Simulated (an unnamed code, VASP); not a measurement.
## One calculation of RbY2S2, two programs

```
Rb Y S
1.0
     6.53367    0.00000    0.00000
     0.00000    6.53367    0.00000
     0.00000    0.00000    5.13390
Rb Y S
1 2 2
Direct
  0.50000 0.50000 0.00000
  0.50000 0.00000 0.50000
  0.00000 0.50000 0.50000
  0.50000 0.00000 0.00000
  0.00000 0.50000 0.00000
```

Alike in both runs: task single point; functional PBE; k mesh 6 × 6 × 8; occupations gaussian, width 0.1 eV; no spin polarisation.

|  | VASP | unnamed code |
| --- | --- | --- |
| version | VASP 6.6.1 | unnamed code |
| potentials or method | VASP PAW PBE potentials, release 64 (Rb_sv, Y_sv, S) | scalar-relativistic, plane waves, PAW |
| plane-wave cutoff (eV) | 520 | 420 |
| valence electrons in the cell | 43 | 43 |

|  | VASP | unnamed code | unnamed code less VASP |
| --- | --- | --- | --- |
| gap on the k mesh at the Fermi level (eV) | none | none | - |
| pressure (GPa) | 0.0 | 0.0 | +0.01 |

A gap of «none» marks a metal or a gap that the smearing closes.

Time and hardware:

- unnamed code: 111 s of wall time on 1 thread of an Arm Neoverse V1, started by `dft run input.yaml --threads 1 --pin off --max-ram 2560MiB --backend cpu --events-out ev --progress --plain --runs-dir out`.

Each run was timed once on a shared host, so it is rough. A time includes anything else that the run computed. The unnamed code was a development build.
